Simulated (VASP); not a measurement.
# Hg (Immm) in VASP: notebook

Runs on Hg. Level: PBEsol. Tasks: single point.

Program: VASP 6.6.1. These are calculated values, not measurements. Logs are shortened: lines on timing, memory, paths and dates and some standing lists are left out, and cuts for length are marked.

## 1. The cell of the first run

The structure is orthorhombic, space group Immm (No. 71). The conventional cell has a = 3.605 Å, b = 4.139 Å, c = 4.181 Å, α = 90.00°, β = 90.00°, γ = 90.00°. Hg (site symmetry mmm) has 14 Hg at 3.45 to 4.18 Å within 4.5 Å.

## 2. Single point, PBEsol (strain +0.0100 x Voigt [0, 1, 0, 0, 0, 0])

Contents of INCAR:

```
PREC = Accurate ; ENCUT = 520
EDIFF = 1E-6 ; ISMEAR = 0
SIGMA = 0.15 ; LREAL = F
LASPH = T ; NELM = 80
ALGO = Fast ; ISIF = 2
LWAVE = F ; LCHARG = F
GGA = PS ; NBANDS = 12
```

Contents of KPOINTS:

```
regular mesh
0
Gamma
  18 18 18
```

Contents of POSCAR:

```
Hg
1.0
   -2.0696950000      2.0903919500      1.8022580000
    2.0696950000     -2.0903919500      1.8022580000
    2.0696950000      2.0903919500     -1.8022580000
Hg
1
Direct
    0.0000000000      0.0000000000      0.0000000000
```

Potentials or basis: VASP PAW PBE potentials, release 64 (Hg).

Launch:

```
cat potpaw_PBE.64/Hg/POTCAR > POTCAR
mpirun -np 1 vasp_std > vasp.out
```

OUTCAR:

```text
PREC = Accurate
   ENCUT = 520
   EDIFF = 1E-6
   ISMEAR = 0
   LREAL = F
   LASPH = T
   NELM = 80
   ISIF = 2
   GGA = PS

 ion  position               nearest neighbor table
   1  0.000  0.000  0.000-

  LATTYP: Found a body centered orthorhombic cell.
 ALAT       =     3.6045160000
 B/A-ratio  =     1.1483899641
 C/A-ratio  =     1.1598738638

  Lattice vectors:

 A1 = (   2.0696950000,  -2.0903919500,   1.8022580000)
 A2 = (  -2.0696950000,  -2.0903919500,  -1.8022580000)
 A3 = (   2.0696950000,   2.0903919500,  -1.8022580000)

Analysis of symmetry for initial positions (statically):
=====================================================================
 Subroutine PRICEL returns:
 Original cell was already a primitive cell.

 Routine SETGRP: Setting up the symmetry group for a
 body centered orthorhombic supercell.

 Subroutine GETGRP returns: Found  8 space group operations
 (whereof  8 operations were pure point group operations)
 out of a pool of  8 trial point group operations.

The static configuration has the point symmetry D_2h.

Analysis of symmetry for dynamics (positions and initial velocities):
=====================================================================
 Subroutine PRICEL returns:
 Original cell was already a primitive cell.

 Routine SETGRP: Setting up the symmetry group for a
 body centered orthorhombic supercell.

 Subroutine GETGRP returns: Found  8 space group operations
 (whereof  8 operations were pure point group operations)
 out of a pool of  8 trial point group operations.

The dynamic configuration has the point symmetry D_2h.

 Subroutine INISYM returns: Found  8 space group operations
 (whereof  8 operations are pure point group operations),
 and found     1 'primitive' translations

----------------------------------------------------------------------------------------

                                     Primitive cell

  volume of cell :      31.1897

  direct lattice vectors                    reciprocal lattice vectors
    -2.069695000  2.090391950  1.802258000     0.000000000  0.239189593  0.277429758
     2.069695000 -2.090391950  1.802258000     0.241581489  0.000000000  0.277429758
     2.069695000  2.090391950 -1.802258000     0.241581489  0.239189593  0.000000000

  length of vectors
     3.449856489  3.449856489  3.449856489     0.366304425  0.367870747  0.339960700

  position of ions in fractional coordinates (direct lattice)
     0.000000000  0.000000000  0.000000000

  ion indices of the primitive-cell ions
   primitive index   ion index
                 1           1

----------------------------------------------------------------------------------------

 KPOINTS: regular mesh

Automatic generation of k-mesh.
 Grid dimensions read from file:
 generate k-points for:   18   18   18

 Generating k-lattice:

  Cartesian coordinates                     Fractional coordinates (reciprocal lattice)
     0.000000000  0.013288311  0.015412764     0.055555556 -0.000000000  0.000000000
     0.013421194  0.000000000  0.015412764     0.000000000  0.055555556 -0.000000000
     0.013421194  0.013288311  0.000000000     0.000000000 -0.000000000  0.055555556

  Length of vectors
     0.020350246  0.020437264  0.018886706

  Shift w.r.t. Gamma in fractional coordinates (k-lattice)
     0.000000000  0.000000000  0.000000000

 Subroutine IBZKPT returns following result:
 ===========================================

 Found    865 irreducible k-points:

 Following reciprocal coordinates:
            Coordinates               Weight
  0.000000  0.000000  0.000000      1.000000
  0.055556  0.000000  0.000000      4.000000
  0.111111  0.000000  0.000000      4.000000
  0.166667  0.000000  0.000000      4.000000
  0.222222 -0.000000  0.000000      4.000000
  0.277778 -0.000000  0.000000      4.000000
[... 16 lines left out ...]
 -0.333333  0.055556  0.000000      8.000000
 -0.277778  0.055556 -0.000000      8.000000
 [... further k-points ...]
   k-points           NKPTS =    865   k-points in BZ     NKDIM =    865   number of bands    NBANDS=     12
   number of dos      NEDOS =    301   number of ions     NIONS =      1
   total plane-waves  NPLWV =  21952
   dimension x,y,z NGX =    28 NGY =   28 NGZ =   28
   dimension x,y,z NGXF=    56 NGYF=   56 NGZF=   56
   ions per type =               1
   NGX,Y,Z   is equivalent  to a cutoff of  13.49, 13.49, 13.49 a.u.
   NGXF,Y,Z  is equivalent  to a cutoff of  26.99, 26.99, 26.99 a.u.
 SYSTEM =  unknown system
   PREC   = accura    normal or accurate (medium, high low for compatibility)
   ISTART =      0    job   : 0-new  1-cont  2-samecut
   ICHARG =      2    charge: 1-file 2-atom 10-const
   ISPIN  =      1    spin polarized calculation?
   LNONCOLLINEAR =      F non collinear calculations
   LSORBIT =      F    spin-orbit coupling
   LASPH  =      T    aspherical Exc in radial PAW
   ENCUT  =  520.0 eV  38.22 Ry    6.18 a.u.   6.41  6.41  6.41*2*pi/ulx,y,z
   NELM   =     80;   NELMIN=  2; NELMDL= -5     # of ELM steps
   EDIFF  = 0.1E-05   stopping-criterion for ELM
   LREAL  =      F    real-space projection
   EDIFFG = 0.1E-04   stopping-criterion for IOM
   NSW    =      0    number of steps for IOM
   IBRION =     -1    ionic relax: 0-MD 1-quasi-New 2-CG
   NFREE  =      0    steps in history (QN), initial steepest desc. (CG)
   ISIF   =      2    stress and relaxation
   ISYM   =      2    0-nonsym 1-usesym 2-fastsym
   POTIM  = 0.5000    time-step for ionic-motion
   TEBEG  =    0.0;   TEEND  =   0.0 temperature during run
   PSTRESS=    0.0 pullay stress
   NELECT =      12.0000    total number of electrons
   NUPDOWN=      -1.0000    fix difference up-down
   EMIN   =  10.00;   EMAX   =-10.00  energy-range for DOS
   EFERMI =   0.00;   METHOD = LEGACY
   ISMEAR =     0;   SIGMA  =   0.15  broadening in eV -4-tet -1-fermi 0-gaus
   EFERMI_NEDOS =   21; number of points for ismear=-14 and -15
   IALGO  =     68    algorithm
   IMIX   =      4    mixing-type and parameters
     AMIX     =   0.40;   BMIX     =  1.00
     AMIX_MAG =   1.60;   BMIX_MAG =  1.00
  volume/ion in A,a.u.               =      31.19       210.48
  Fermi-wavevector in a.u.,A,eV,Ry     =   1.190689  2.250075 19.289518  1.417740
  Thomas-Fermi vector in A             =   2.326768
   LORBIT       =      0    0 simple, 1 ext, 2 COOP (PROOUT), +10 PAW based schemes
   GGA     = PS    functional components
   LHFCALC =     F    Hartree Fock is set to
   AEXX    =    0.0000 exact exchange contribution
   IVDW    =     0    specifies the selected vdW correction
   LEPSILON=     F    determine dielectric tensor
   LRPA    =     F    only Hartree local field effects (RPA)
 non-spin polarized calculation
 RMM-DIIS sequential band-by-band and
 Gauss-broadening in eV      SIGMA  =   0.15
  energy-cutoff  :      520.00
  volume of cell :       31.19
 maximum number of plane-waves:       861
 NGX is ok and might be reduce to    28

 number of electron      12.0000002 magnetization

 Free energy of the ion-electron system (eV)
  ---------------------------------------------------
  ext. energy  EPLUGINS =         0.00000000
  ---------------------------------------------------
  free energy    TOTEN  =        -0.45271900 eV

  energy without entropy =       -0.45095210  energy(sigma->0) =       -0.45183555

 E-fermi :   0.6300     XC(G=0):  -9.5681

 val. band max:        0.6276798044   @ k =   0.4444   0.0556   0.0556
 cond. band min:       0.6551750774   @ k =   0.0556   0.4444   0.0556
 fundamental gap:      0.0274952731
 Fermi energy:         0.6300294284

 k-point     1 :       0.0000    0.0000    0.0000
  band No.  band energies     occupation
      1      -6.4323      2.00000
      2      -5.7843      2.00000
      3      -5.5311      2.00000
      4      -5.5189      2.00000
      5      -5.3227      2.00000
      6      -5.0374      2.00000
      7      12.2889      0.00000
      8      12.2915      0.00000
      9      14.6666      0.00000
     10      15.2366      0.00000
     11      15.4060      0.00000
     12      16.0030      0.00000

 k-point     2 :       0.0556    0.0000    0.0000
  band No.  band energies     occupation
      1      -6.3619      2.00000
      2      -5.7737      2.00000
      3      -5.5308      2.00000
      4      -5.5158      2.00000
      5      -5.3160      2.00000
      6      -5.0459      2.00000
      7      12.0345      0.00000
      8      12.1249      0.00000
      9      13.9600      0.00000
     10      14.9909      0.00000
     11      15.2205      0.00000
     12      15.9036      0.00000

 k-point     3 :       0.1111    0.0000    0.0000
  band No.  band energies     occupation
      1      -6.1616      2.00000
      2      -5.7549      2.00000
      3      -5.5235      2.00000
      4      -5.4937      2.00000
      5      -5.2927      2.00000
      6      -5.0684      2.00000
      7      11.2546      0.00000
      8      11.6797      0.00000
      9      12.5158      0.00000
     10      14.4731      0.00000
     11      14.8256      0.00000
     12      15.7867      0.00000

 k-point     4 :       0.1667    0.0000    0.0000
  band No.  band energies     occupation
      1      -5.9104      2.00000
      2      -5.7572      2.00000
      3      -5.4382      2.00000
      4      -5.4260      2.00000
      5      -5.2490      2.00000
      6      -5.0978      2.00000
      7       9.7555      0.00000
      8      11.0555      0.00000
      9      11.5086      0.00000
     10      13.8190      0.00000
     11      14.4193      0.00000
     12      15.9741      0.00000

 k-point     5 :       0.2222   -0.0000    0.0000
  band No.  band energies     occupation
      1      -5.8257      2.00000
      2      -5.7878      2.00000
      3      -5.3096      2.00000
      4      -5.1895      2.00000
      5      -5.1365      2.00000
      6      -5.0466      2.00000
      7       7.9418      0.00000
      8      10.3577      0.00000
      9      10.8303      0.00000
     10      13.2429      0.00000
     11      14.0783      0.00000
     12      16.2801      0.00000
[... 228 lines left out ...]
      1      -5.9950      2.00000
      2      -5.9198      2.00000
      3      -5.1929      2.00000
      4      -5.0006      2.00000
      5      -4.8631      2.00000
      6      -2.1627      2.00000
      7       2.2006      0.00000
      8       7.9674      0.00000
      9       9.2057      0.00000
     10      12.5545      0.00000
     11      13.8937      0.00000
     12      17.6792      0.00000

 k-point    22 :      -0.3889    0.0556    0.0000
  band No.  band energies     occupation
      1      -5.9395      2.00000
      2      -5.8866      2.00000
      3      -5.1782      2.00000
      4      -5.0619      2.00000
      5      -4.9716      2.00000
      6      -3.1549      2.00000
      7       3.7339      0.00000
      8       8.2584      0.00000
      9       9.5428      0.00000
     10      12.7005      0.00000
     11      14.0919      0.00000
     12      17.7563      0.00000

 k-point    23 :      -0.3333    0.0556    0.0000
  band No.  band energies     occupation
      1      -5.8707      2.00000
      2      -5.8440      2.00000
      3      -5.1608      2.00000
      4      -5.1365      2.00000
      5      -5.1125      2.00000
      6      -4.0157      2.00000
      7       5.3837      0.00000
      8       8.6978      0.00000
      9      10.0234      0.00000
     10      12.9204      0.00000
     11      14.3686      0.00000
     12      17.5259      0.00000

 k-point    24 :      -0.2778    0.0556   -0.0000
  band No.  band energies     occupation
      1      -5.8102      2.00000
      2      -5.7988      2.00000
      3      -5.2750      2.00000
      4      -5.2146      2.00000
      5      -5.1390      2.00000
      6      -4.7095      2.00000
      7       7.0928      0.00000
      8       9.2838      0.00000
      9      10.6228      0.00000
     10      13.2220      0.00000
     11      14.7254      0.00000
     12      17.0535      0.00000

 [... further k-points ...]

------------------------ aborting loop because EDIFF is reached ----------------------------------------

  FORCE on cell =-STRESS in cart. coord.  units (eV):
  Direction    XX          YY          ZZ          XY          YZ          ZX
  --------------------------------------------------------------------------------------
  -------------------------------------------------------------------------------------
  Total       -0.6198440     -0.6248038     -0.5858645      0.0000000      0.0000000      0.0000000
  in kB      -31.8406526    -32.0954322    -30.0951631      0.0000000      0.0000000      0.0000000
  external PRESSURE =     -31.3437493 kB  Pullay stress =       0.0000000 kB

 VOLUME and BASIS-vectors are now :
 -----------------------------------------------------------------------------
  energy-cutoff  :      520.00
  volume of cell :       31.19
      direct lattice vectors                 reciprocal lattice vectors
    -2.069695000  2.090391950  1.802258000     0.000000000  0.239189593  0.277429758
     2.069695000 -2.090391950  1.802258000     0.241581489  0.000000000  0.277429758
     2.069695000  2.090391950 -1.802258000     0.241581489  0.239189593  0.000000000

 POSITION                                       TOTAL-FORCE (eV/Angst)
 -----------------------------------------------------------------------------------
      0.00000      0.00000      0.00000        -0.000000     -0.000000      0.000000
 -----------------------------------------------------------------------------------
    total drift:                               -0.000000     -0.000000     -0.000000

  FREE ENERGIE OF THE ION-ELECTRON SYSTEM (eV)
  ---------------------------------------------------
  free  energy   TOTEN  =        -0.4527190034 eV

  energy  without entropy=       -0.4509520963  energy(sigma->0) =       -0.45183555
```

Run time: 1.9 min. Hardware: 1 thread of Intel Xeon 6975P-C (Granite Rapids), shared host; peak memory 0.41 GiB.

Results:

* Free energy: -0.4527 eV
* Pressure: -3.1 GPa
* Band gap on the k mesh: zero (bands 6 and 7 overlap by 1.69 eV)

Levels at points of the mesh, in eV from the Fermi level:
```csv
k point,band 3,band 4,band 5,band 6,band 7,band 8,band 9,band 10
"(0.00, 0.00, 0.00)",-6.16,-6.15,-5.95,-5.67,11.66,11.66,14.04,14.61
"(0.50, 0.00, 0.00)",-5.83,-5.57,-5.41,-1.44,-0.20,7.58,8.53,11.51
"(0.00, 0.50, 0.00)",-5.81,-5.57,-5.40,-1.40,-0.17,7.46,8.38,11.36
"(0.50, 0.50, 0.00)",-6.01,-5.81,-5.43,-2.26,-0.64,9.57,10.87,14.02
"(0.50, 0.50, 0.50)",-5.51,-5.50,-5.43,1.05,2.80,2.96,5.73,7.93
```

Caveat: the cell differs from its parent crystal (strain +0.0100 x Voigt [0, 1, 0, 0, 0, 0]); the cell stands under tension; the PAW data sets were made with another functional, which shifts forces and pressure a little; spin-orbit coupling is left out, which moves the levels of the heavy elements.

## 3. Single point, PBEsol (strain +0.0300 x Voigt [0, 1, 0, 0, 0, 0])

Contents of INCAR:

```
SYSTEM = Hg
ALGO = Fast
EDIFF = 1E-7
ENCUT = 520
GGA = PS
ISIF = 2
ISMEAR = 0
LASPH = .TRUE.
LCHARG = .TRUE.
LELF = .TRUE.
LREAL = .FALSE.
LVHAR = .TRUE.
LWAVE = .FALSE.
NBANDS = 12
NELM = 60
PREC = Accurate
SIGMA = 0.15
```

Contents of KPOINTS:

```
k-points
0
G
  18 18 18
  0 0 0
```

Contents of POSCAR:

```
Hg
1.0
   -2.0696950000      2.1317858500      1.8022580000
    2.0696950000     -2.1317858500      1.8022580000
    2.0696950000      2.1317858500     -1.8022580000
Hg
1
Direct
    0.0000000000      0.0000000000      0.0000000000
```

Potentials or basis: VASP PAW PBE potentials, release 64 (Hg).

Launch:

```
cat potpaw_PBE.64/Hg/POTCAR > POTCAR
mpirun -np 1 vasp_std > vasp.out
```

It took 2.2 min on 1 thread of Intel Xeon 6975P-C (Granite Rapids), shared host; peak memory 0.41 GiB.

The run converged. Its results:

| Item | Value |
| --- | --- |
| Free energy | -0.4407 eV |
| Pressure | -3.1 GPa |
| Band gap on the k mesh | zero (bands 6 and 7 overlap by 1.48 eV) |

Stress tensor (GPa, compression positive):
```
-3.12  0.00  0.00
 0.00 -3.15  0.00
 0.00  0.00 -2.98
```

Levels at points of the mesh, in eV from the Fermi level:
| k point | band 4 | band 5 | band 6 | band 7 | band 8 | band 9 |
| --- | --- | --- | --- | --- | --- | --- |
| (0.00, 0.00, 0.00) | -6.08 | -5.93 | -5.64 | 11.42 | 11.43 | 13.87 |
| (0.50, 0.00, 0.00) | -5.54 | -5.40 | -1.48 | -0.15 | 7.59 | 8.57 |
| (0.00, 0.50, 0.00) | -5.53 | -5.39 | -1.36 | -0.06 | 7.26 | 8.14 |
| (0.50, 0.50, 0.00) | -5.78 | -5.42 | -2.30 | -0.58 | 9.58 | 10.91 |
| (0.50, 0.50, 0.50) | -5.48 | -5.41 | 0.90 | 2.61 | 3.08 | 5.85 |

Caveat: the cell differs from its parent crystal (strain +0.0300 x Voigt [0, 1, 0, 0, 0, 0]); the cell stands under tension; the PAW data sets were made with another functional, which shifts forces and pressure a little; spin-orbit coupling is left out, which moves the levels of the heavy elements.

The gap in the log of VASP goes by the Fermi energy; the results here count the filled bands.